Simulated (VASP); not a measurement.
Al, 1 atom in the cell. The typed cell holds 1 atom: a = 2.824 Å, b = 2.645 Å, c = 2.800 Å, α = 110.77°, β = 108.30°, γ = 109.45°. 

| Property | Result |
| --- | --- |
| Program | VASP 6.6.1 |
| Task | single point |
| Functional | PBE |
| Dispersion | D3(BJ) |
| Potentials or basis | VASP PAW PBE potentials, release 64 (Al) |
| Cutoff | 520 eV |
| k mesh | 11 × 12 × 12 |
| Occupations | fermi-dirac, width 0.05 eV |
| Spin | no spin polarisation |
| Dipole correction | no |
| Further INCAR settings | ALGO = Normal; EDIFF = 1e-07; NBANDS = 8 |

Potentials or basis: VASP PAW PBE potentials, release 64 (Al).

The run is started by

```sh
$ cat potpaw_PBE.64/Al/POTCAR > POTCAR
$ mpirun -np 1 vasp_std > vasp.out
```

Hardware: 1 thread of Intel(R) Xeon(R) 6975P-C (Granite Rapids) (shared host).

Task: Estimate the wall time of this run.

Result: It took 21 s on 1 thread of Intel(R) Xeon(R) 6975P-C (Granite Rapids), on a shared host, peak memory 0.2 GiB. Counts: scf iterations 11, k points 794.
